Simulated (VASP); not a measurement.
# ReS (Fm-3m) in VASP: a series of runs

The runs below take ReS through relaxation of cell and atoms, single point, with PBE.

Program: VASP 6.6.1. These are calculated values, not measurements. Logs are shortened: lines on timing, memory, paths and dates and some standing lists are left out, and cuts for length are marked.

**1. The cell of the first run**

It takes space group Fm-3m (No. 225, cubic). The conventional cell has a = 4.926 Å, b = 4.926 Å, c = 4.926 Å, α = 90.00°, β = 90.00°, γ = 90.00°. Re (site symmetry m-3m) has 6 S at 2.46 Å within 3.3 Å. Within 3.3 Å of S (site symmetry m-3m) lie 6 Re at 2.46 Å.

**2. Relaxation of cell and atoms, PBE**

INCAR

```
  PREC = Accurate
  ENCUT = 600
  EDIFF = 1E-7
  ISMEAR = 0
  SIGMA = 0.1
  LREAL = F
  LASPH = T
  NELM = 120
  ALGO = Normal
  ISIF = 3
  LWAVE = F
  LCHARG = F
  GGA = PE
  IBRION = 2
  NSW = 100
  EDIFFG = -0.01
  GGA_COMPAT = F
  NELMIN = 4
```

KPOINTS

```
Automatic mesh
0
Gamma
  14 14 14
```

POSCAR

```
ReS
1.0
    0.0000000000      2.4629411560      2.4629411560
    2.4629411560      0.0000000000      2.4629411560
    2.4629411560      2.4629411560      0.0000000000
Re S
1 1
Direct
    0.0000000000      0.0000000000      0.0000000000
    0.5000000000      0.5000000000      0.5000000000
```

Potentials or basis: VASP PAW PBE potentials, release 64 (Re, S).

Run with:

```
cat potpaw_PBE.64/Re/POTCAR potpaw_PBE.64/S/POTCAR > POTCAR
mpirun -np 1 vasp_std > vasp.out
```

OUTCAR:

```text
PREC = Accurate
   ENCUT = 600
   EDIFF = 1E-7
   ISMEAR = 0
   LREAL = F
   LASPH = T
   NELM = 120
   ISIF = 3
   GGA = PE
   IBRION = 2
   NSW = 100
   EDIFFG = -0.01
   NELMIN = 4

 ion  position               nearest neighbor table
   1  0.000  0.000  0.000-   2 2.46   2 2.46   2 2.46   2 2.46   2 2.46   2 2.46
   2  0.500  0.500  0.500-   1 2.46   1 2.46   1 2.46   1 2.46   1 2.46   1 2.46

  LATTYP: Found a face centered cubic cell.
 ALAT       =     4.9258823120

  Lattice vectors:

 A1 = (   0.0000000000,   2.4629411560,   2.4629411560)
 A2 = (   2.4629411560,   0.0000000000,   2.4629411560)
 A3 = (   2.4629411560,   2.4629411560,   0.0000000000)

Analysis of symmetry for initial positions (statically):
=====================================================================
 Subroutine PRICEL returns:
 Original cell was already a primitive cell.

 Routine SETGRP: Setting up the symmetry group for a
 face centered cubic supercell.

 Subroutine GETGRP returns: Found 48 space group operations
 (whereof 48 operations were pure point group operations)
 out of a pool of 48 trial point group operations.

The static configuration has the point symmetry O_h .

Analysis of symmetry for dynamics (positions and initial velocities):
=====================================================================
 Subroutine PRICEL returns:
 Original cell was already a primitive cell.

 Routine SETGRP: Setting up the symmetry group for a
 face centered cubic supercell.

 Subroutine GETGRP returns: Found 48 space group operations
 (whereof 48 operations were pure point group operations)
 out of a pool of 48 trial point group operations.

The dynamic configuration has the point symmetry O_h .

 Subroutine INISYM returns: Found 48 space group operations
 (whereof 48 operations are pure point group operations),
 and found     1 'primitive' translations

----------------------------------------------------------------------------------------

                                     Primitive cell

  volume of cell :      29.8808

  direct lattice vectors                    reciprocal lattice vectors
     0.000000000  2.462941156  2.462941156    -0.203009316  0.203009316  0.203009316
     2.462941156  0.000000000  2.462941156     0.203009316 -0.203009316  0.203009316
     2.462941156  2.462941156  0.000000000     0.203009316  0.203009316 -0.203009316

  length of vectors
[... 98 lines left out ...]
   EFERMI_NEDOS =   21; number of points for ismear=-14 and -15
   IALGO  =     38    algorithm
   IMIX   =      4    mixing-type and parameters
     AMIX     =   0.40;   BMIX     =  1.00
     AMIX_MAG =   1.60;   BMIX_MAG =  1.00
  volume/ion in A,a.u.               =      14.94       100.82
  Fermi-wavevector in a.u.,A,eV,Ry     =   1.240486  2.344179 20.936725  1.538806
  Thomas-Fermi vector in A             =   2.374925
   LORBIT       =      0    0 simple, 1 ext, 2 COOP (PROOUT), +10 PAW based schemes
   GGA     = PE    functional components
   LHFCALC =     F    Hartree Fock is set to
   AEXX    =    0.0000 exact exchange contribution
   IVDW    =     0    specifies the selected vdW correction
   LEPSILON=     F    determine dielectric tensor
   LRPA    =     F    only Hartree local field effects (RPA)
 conjugate gradient relaxation of ions
 non-spin polarized calculation
 Gauss-broadening in eV      SIGMA  =   0.10
  energy-cutoff  :      600.00
  volume of cell :       29.88
 maximum number of plane-waves:      1012
   NGX = 13   NGY = 13   NGZ = 13

--------------------------------------- Ionic step        1  -------------------------------------------

 number of electron      13.0000000 magnetization

 Free energy of the ion-electron system (eV)
  ---------------------------------------------------
  ext. energy  EPLUGINS =         0.00000000
  ---------------------------------------------------
  free energy    TOTEN  =       -14.50158240 eV

  energy without entropy =      -14.48399389  energy(sigma->0) =      -14.49278814

------------------------ aborting loop because EDIFF is reached ----------------------------------------

  FORCE on cell =-STRESS in cart. coord.  units (eV):
  Direction    XX          YY          ZZ          XY          YZ          ZX
  --------------------------------------------------------------------------------------
  -------------------------------------------------------------------------------------
  Total        0.1662427      0.1662427      0.1662427      0.0000000     -0.0000000      0.0000000
  in kB        8.9137640      8.9137640      8.9137640      0.0000000     -0.0000000      0.0000000
  external PRESSURE =       8.9137640 kB  Pullay stress =       0.0000000 kB
[... 59 lines left out ...]
--------------------------------------- Ionic step        3  -------------------------------------------

 number of electron      13.0000000 magnetization

 Free energy of the ion-electron system (eV)
  ---------------------------------------------------
  ext. energy  EPLUGINS =         0.00000000
  ---------------------------------------------------
  free energy    TOTEN  =       -14.50193896 eV

  energy without entropy =      -14.48422568  energy(sigma->0) =      -14.49308232

 E-fermi :   9.0112     XC(G=0): -12.3938

 val. band max:        8.9925279005   @ k =  -0.4286   0.2143   0.0000
 cond. band min:       9.0138349753   @ k =  -0.2857   0.2143   0.0714
 fundamental gap:      0.0213070747
 Fermi energy:         9.0112033057

 k-point     1 :       0.0000    0.0000    0.0000
  band No.  band energies     occupation
      1      -7.9144      2.00000
      2       5.9845      2.00000
      3       5.9845      2.00000
      4       5.9845      2.00000
      5       6.2050      2.00000
      6       6.2050      2.00000
      7       6.2050      2.00000
      8       6.5952      2.00000
      9       6.5952      2.00000
     10      11.4183      0.00000
[... 287 lines left out ...]
 k-point    24 :       0.2857    0.1429    0.0000
  band No.  band energies     occupation
      1      -6.9228      2.00000
      2       1.7475      2.00000
      3       3.5064      2.00000
      4       3.8559      2.00000
      5       6.1923      2.00000
      6       7.5806      2.00000
      7       8.4516      2.00000
      8       9.4111      0.00000
      9      10.7501      0.00000
     10      15.3617      0.00000

 [... further k-points ...]

------------------------ aborting loop because EDIFF is reached ----------------------------------------

  FORCE on cell =-STRESS in cart. coord.  units (eV):
  Direction    XX          YY          ZZ          XY          YZ          ZX
  --------------------------------------------------------------------------------------
  -------------------------------------------------------------------------------------
  Total        0.0017103      0.0017103      0.0017103      0.0000000      0.0000000     -0.0000000
  in kB        0.0913102      0.0913102      0.0913102      0.0000000      0.0000000     -0.0000000
  external PRESSURE =       0.0913102 kB  Pullay stress =       0.0000000 kB
[... 17 lines left out ...]
  FREE ENERGIE OF THE ION-ELECTRON SYSTEM (eV)
  ---------------------------------------------------
  free  energy   TOTEN  =       -14.5019389608 eV

  energy  without entropy=      -14.4842256788  energy(sigma->0) =      -14.49308232

 reached required accuracy - stopping structural energy minimisation
```

OSZICAR:

```text
N       E                     dE             d eps       ncg     rms          rms(c)
DAV:   1     0.530128621042E+02    0.53013E+02   -0.66981E+03  3218   0.150E+03
DAV:   2    -0.106113085839E+02   -0.63624E+02   -0.60211E+02  3274   0.297E+02
DAV:   3    -0.149188153803E+02   -0.43075E+01   -0.39033E+01  3618   0.118E+02
[... 25 lines left out ...]
DAV:   4    -0.145019338412E+02    0.25814E-05   -0.28717E-05  3206   0.122E-01    0.503E-02
DAV:   5    -0.145019370054E+02   -0.31642E-05   -0.23680E-06  2700   0.203E-02    0.195E-02
DAV:   6    -0.145019390910E+02   -0.20856E-05   -0.40267E-06  3288   0.558E-02    0.176E-03
DAV:   7    -0.145019389882E+02    0.10288E-06   -0.81411E-08  1446   0.575E-03    0.752E-04
DAV:   8    -0.145019389608E+02    0.27342E-07   -0.10905E-08  1176   0.207E-03
   3 F= -.14501939E+02 E0= -.14493082E+02  d E =-.356561E-03
```

Wall time 87 s (1 thread of Intel Xeon 8481C, shared host); peak memory 0.2 GiB.

Results:

* Free energy: -14.5019 eV
* Relaxed volume: 15.01 Å³/atom
* Relaxed cell: a = 3.488 Å, b = 3.488 Å, c = 3.488 Å, α = 60.00°, β = 60.00°, γ = 60.00°
* Space group after relaxing (to 0.1 Å): Fm-3m (No. 225)
* Energy gained by relaxing: 0.2 meV/atom
* Ionic steps: 3
* Pressure after relaxing: 0.0 GPa
* Band gap on the k mesh: zero (an odd number of electrons rules out a gap without spin polarisation)

The path:
```
step  energy change (eV)  largest force (eV/Å)  pressure (GPa)  volume (Å³)
   1              0.0000                0.0000            0.89        29.88
   2              0.0007                0.0000           -1.51        30.24
   3             -0.0004                0.0000            0.01        30.01
```

Final structure:
```yaml
crystal:
  lattice:
    - [0.00000, 2.46650, 2.46650]
    - [2.46650, 0.00000, 2.46650]
    - [2.46650, 2.46650, 0.00000]
  atoms:
    - { symbol: Re, position: [0.00000, 0.00000, 0.00000] }
    - { symbol: S, position: [0.50000, 0.50000, 0.50000] }
```

Caveat: spin-orbit coupling is left out, which moves the levels of the heavy elements; an odd number of electrons without spin polarisation forces a metal; a magnetic or distorted state may lie lower.

**3. Single point, PBE**

This run uses another cell than the first one, of 15.51 Å³/atom.

INCAR

```
  PREC = Accurate
  ENCUT = 600
  EDIFF = 1E-6
  ISMEAR = 0
  SIGMA = 0.1
  LREAL = False
  LASPH = True
  NELM = 120
  ALGO = Normal
  ISIF = 2
  LWAVE = False
  LCHARG = False
  GGA = PE
  NBANDS = 14
  GGA_COMPAT = False
```

KPOINTS

```
regular mesh
0
Gamma
  14 14 14
```

POSCAR

```
ReS
1.0
    0.0000000000      2.4940947467      2.4940947467
    2.4940947467      0.0000000000      2.4940947467
    2.4940947467      2.4940947467      0.0000000000
Re S
1 1
Direct
    0.0000000000      0.0000000000      0.0000000000
    0.5000000000      0.5000000000      0.5000000000
```

Potentials or basis: VASP PAW PBE potentials, release 64 (Re, S).

Run with:

```
cat potpaw_PBE.64/Re/POTCAR potpaw_PBE.64/S/POTCAR > POTCAR
mpirun -np 1 vasp_std > vasp.out
```

It took 48 s on 1 thread of Intel Xeon 8481C, shared host; peak memory 0.2 GiB.

It converged, with:

```yaml
Free_energy: -14.4819 eV
Pressure: -6.2 GPa
Band_gap_on_the_k_mesh: zero (an odd number of electrons rules out a gap without spin polarisation)
```

Levels at points of the mesh, in eV from the Fermi level:
| k point | band 4 | band 5 | band 6 | band 7 | band 8 | band 9 |
| --- | --- | --- | --- | --- | --- | --- |
| (0.00, 0.00, 0.00) | -2.98 | -2.64 | -2.64 | -2.64 | -2.28 | -2.28 |
| (0.50, 0.00, 0.00) | -6.47 | -0.26 | -0.26 | 0.24 | 2.47 | 4.96 |
| (0.50, 0.50, 0.00) | -4.47 | -4.44 | -1.24 | 0.36 | 0.46 | 0.46 |

Caveat: the cell stands under tension; spin-orbit coupling is left out, which moves the levels of the heavy elements; an odd number of electrons without spin polarisation forces a metal; a magnetic or distorted state may lie lower.

The gap in the log of VASP goes by the Fermi energy; the results here count the filled bands.